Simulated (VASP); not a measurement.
A run of VASP 6.6.1 is set up as follows.

The input INCAR:

```
PREC = Accurate
ENCUT = 410
EDIFF = 1E-6
ISMEAR = 0
SIGMA = 0.1
LREAL = False
LASPH = True
NELM = 120
ALGO = Normal
ISIF = 2
LWAVE = False
LCHARG = True
LDIPOL = True
IDIPOL = 3
DIPOL = 0.5 0.5 0.500
GGA = PE
IVDW = 12
LELF = True
LVHAR = True
LVACPOTAV = True
NBANDS = 20
GGA_COMPAT = False
NELMDL = -8
```

File KPOINTS:

```
Automatic mesh
0
Gamma
  15 15 1
```

File POSCAR:

```
GeSe2
1.0
    3.5889485240      0.0000000000      0.0000000000
   -1.7944742620      3.1081205946      0.0000000000
    0.0000000000      0.0000000000     32.0000000000
Ge Se
1 2
Direct
    0.0000000000      0.0000000000      0.5000000000
    0.3333333333      0.6666666667      0.5474411859
    0.6666666667      0.3333333333      0.4525588141
```

Potentials or basis: VASP PAW PBE potentials, release 64 (Ge_d, Se).

Run with:

```bash
$ cat potpaw_PBE.64/Ge_d/POTCAR potpaw_PBE.64/Se/POTCAR > POTCAR
$ mpirun -np 1 vasp_std > vasp.out
```

Q: Predict the largest force.

A: 0.020 eV/Å.

Q: Estimate the work function of the lower face.

A: 5.52 eV.

Forces on the atoms (eV/Å):
```
Ge   0.000  0.000  0.000
Se   0.000  0.000  0.020
Se   0.000  0.000 -0.020
```

Run time: the PBE+D3(BJ) single point behind this (3 atoms in its input) took 4.4 min of wall time on one MPI rank of Intel Xeon 8481C. The host was shared with other jobs, which can slow a run.
